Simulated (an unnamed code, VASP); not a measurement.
## One calculation of SnO2, two programs

```
Sn O
1.0
     1.61709    0.93363    4.94461
    -1.61709    0.93363    4.94461
     0.00000   -1.86726    4.94461
Sn O
1 2
Direct
  0.50000 0.50000 0.50000
  0.23717 0.23717 0.23717
  0.76283 0.76283 0.76283
```

Change from the starting cell: strain +0.0300 x Voigt [0, 0, 1, 0, 0, 0], atoms carried along.

Alike in both runs: task single point; functional r2SCAN; k mesh 12 × 12 × 12; occupations gaussian, width 0.05 eV; no spin polarisation.

```csv
,VASP,unnamed code
version,VASP 6.6.1,unnamed code
potentials or method,"VASP PAW PBE potentials, release 64 (Sn_d, O)","scalar-relativistic, plane waves, PAW"
plane-wave cutoff (eV),520,500
valence electrons in the cell,26,26
```

The unnamed code gave:

- gap on the k mesh at the Fermi level (eV): 2.44
- least direct gap on the mesh (eV): 2.55
- pressure (GPa): -9.3
- traceless stress, the component that is largest in VASP (GPa): 0.27
- rms of the force components (eV/Å): 0.488

Q: Which values does VASP return?

A: gap on the k mesh at the Fermi level (eV): 2.43; least direct gap on the mesh (eV): 2.54; pressure (GPa): -8.5; traceless stress, the component that is largest in VASP (GPa): -0.24; rms of the force components (eV/Å): 0.452.

VASP's potentials were made for PBE, not for r2SCAN. Atom by atom the forces differ by 0.036 eV/Å (rms over components).

How long it took:

|  | VASP | unnamed code |
| --- | --- | --- |
| wall time | not given | 13 s |
| run on | 1 core | 1 thread |
| processor | Intel Xeon 8259CL | Intel Xeon at 2.7 GHz |
| launch command | `mpirun -np 1 vasp_std > vasp.out` | `dft run input.yaml --threads 1 --pin off --max-ram 2560MiB --backend cpu --events-out ev --progress --plain --runs-dir out` |

Each run was timed once on a shared host, so it is rough. A time includes anything else that the run computed. The unnamed code was a development build. These times show the scale of the cost.
